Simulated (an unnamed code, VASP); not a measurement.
# Two plane-wave programs on Ag2Sb

Contents of INCAR:

```
SYSTEM = Ag2Sb
PREC = Accurate
ENCUT = 600
EDIFF = 1E-6
ISMEAR = 0
SIGMA = 0.1
LREAL = .FALSE.
LASPH = .TRUE.
NELM = 100
ALGO = Fast
ISIF = 3
LWAVE = .FALSE.
LCHARG = .FALSE.
GGA = PE
IBRION = 2
NSW = 90
EDIFFG = -0.04
```

KPOINTS

```
Automatic mesh
0
G
  4 4 4
  0 0 0
```

POSCAR

```
Ag2Sb
1.0
    5.0849690828      0.0000000000      0.0000000000
    0.0000000000      6.2061655237      0.0000000000
    0.0000000000      0.0000000000      3.8743057423
Ag Sb
4 2
Direct
    0.2004000000      0.3787000000      0.0000000000
    0.7996000000      0.6213000000      0.0000000000
    0.7004000000      0.1213000000      0.5000000000
    0.2996000000      0.8787000000      0.5000000000
    0.0000000000      0.0000000000      0.0000000000
    0.5000000000      0.5000000000      0.5000000000
```

Input for the unnamed code:

```yaml
crystal:
  lattice:
    - [5.0849690828, 0.0, 0.0]
    - [0.0, 6.2061655237, 0.0]
    - [0.0, 0.0, 3.8743057423]
  atoms:
    - { symbol: Ag, position: [0.2004, 0.3787, 0.0] }
    - { symbol: Ag, position: [0.7996, 0.6213, 0.0] }
    - { symbol: Ag, position: [0.7004, 0.1213, 0.5] }
    - { symbol: Ag, position: [0.2996, 0.8787, 0.5] }
    - { symbol: Sb, position: [0.0, 0.0, 0.0] }
    - { symbol: Sb, position: [0.5, 0.5, 0.5] }
basis:
  ecutwfc: 420
kpoints:
  mp_grid: { grid: [4, 4, 4] }
hamiltonian:
  xc: pbe
scf:
  occupations: { method: gaussian, width: 0.1 }
  lower_state_search: "off"
output:
  forces: true
  stress: true
  eigenvalues: true
relax:
  adjacent_minimum: "off"
  f_tol: 0.04
  max_steps: 70
  cell: { stress_tol: 0.4 }
```

Alike in both runs: task relaxation of cell and atoms; functional PBE; k mesh 4 × 4 × 4; occupations gaussian, width 0.1 eV; no spin polarisation.

```csv
,VASP,unnamed code
version,VASP 6.6.1,unnamed code
potentials or method,"VASP PAW PBE potentials, release 64 (Ag, Sb), cutoff 600 eV","scalar-relativistic, plane waves, PAW"
valence electrons in the cell,54,106
```

|  | VASP | unnamed code | unnamed code less VASP |
| --- | --- | --- | --- |
| gap on the k mesh at the Fermi level, each at its own relaxed structure (eV) | none | none | - |
| relaxed volume (Å³/atom) | 26.36 | 20.97 | -5.386 |
| relaxed length of the cell vector where the two differ most in proportion (Å) | 5.642 | 3.760 | -1.8817 |

A gap of «none» marks a metal or a gap that the smearing closes. One of these differences is far larger than is usual between the two programs; its cause wasn't traced. VASP's potentials hold 54 valence electrons a cell and the unnamed code's 106, so a difference there can come from the potentials and not from the codes.

The k mesh is coarse, so the values compare programs but aren't converged. Spin-orbit coupling is off throughout. Noted on VASP's run: the volume moved by over 15 %.

How long it took:

- unnamed code: 235 s of wall time on 1 thread of an AMD EPYC 7B13 (Zen 3), started by `dft run input.yaml --threads 1 --pin off --max-ram 2560MiB --backend cpu --events-out ev --progress --plain --runs-dir out`.

Each time is that of a single run on a host shared with other jobs, which can slow it. The unnamed code's time covers its whole relaxation, of 24 steps. The unnamed code was a development build.
